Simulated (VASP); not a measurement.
RbZr2Si3, 6 atoms in the cell. It takes space group Cm (No. 8, monoclinic). The conventional cell has a = 9.515 Å, b = 3.752 Å, c = 9.591 Å, α = 90.00°, β = 113.69°, γ = 90.00°. Rb (site symmetry m) has 6 Si at 3.64 to 3.84 Å and 2 Rb at 3.75 Å and 5 Zr at 4.24 to 4.36 Å within 4.8 Å. Zr (site symmetry m) has 6 Si at 2.72 to 2.96 Å and 3 Zr at 3.28 to 3.29 Å within 3.6 Å. Zr (site symmetry m) has 8 Si at 2.72 to 3.10 Å and 3 Zr at 3.28 to 3.29 Å within 3.6 Å. Si (site symmetry m) has 2 Si at 2.38 Å and 4 Zr at 2.90 to 3.10 Å within 3.1 Å. Within 3.2 Å of Si (site symmetry m) lie 1 Si at 2.41 Å and 5 Zr at 2.72 to 2.85 Å. Within 3.1 Å of Si (site symmetry m) lie 3 Si at 2.38 to 2.41 Å and 5 Zr at 2.72 to 2.79 Å. 

* Program: VASP 6.6.1
* Task: single point
* Functional: PBE
* Potentials or basis: VASP PAW PBE potentials, release 64 (Rb_sv, Zr_sv, Si)
* Cutoff: 520 eV
* k mesh: 10 × 10 × 4
* Occupations: gaussian, width 0.1 eV
* Spin: no spin polarisation
* Dipole correction: no
* Further INCAR settings: ALGO = Normal; EDIFF = 1e-07; NBANDS = 32

Potentials or basis: VASP PAW PBE potentials, release 64 (Rb_sv, Zr_sv, Si).

Run with:

```sh
$ cat potpaw_PBE.64/Rb_sv/POTCAR potpaw_PBE.64/Zr_sv/POTCAR potpaw_PBE.64/Si/POTCAR > POTCAR
$ mpirun -np 1 vasp_std > vasp.out
```

Hardware: 1 thread of Intel Xeon 8481C, with other jobs on the host.

Task: How long does it take, and how much memory?

Result: Run time: 18 min on 1 thread of Intel Xeon 8481C, on a shared host, peak memory 0.71 GiB. Counts: scf iterations 17, k points 117.
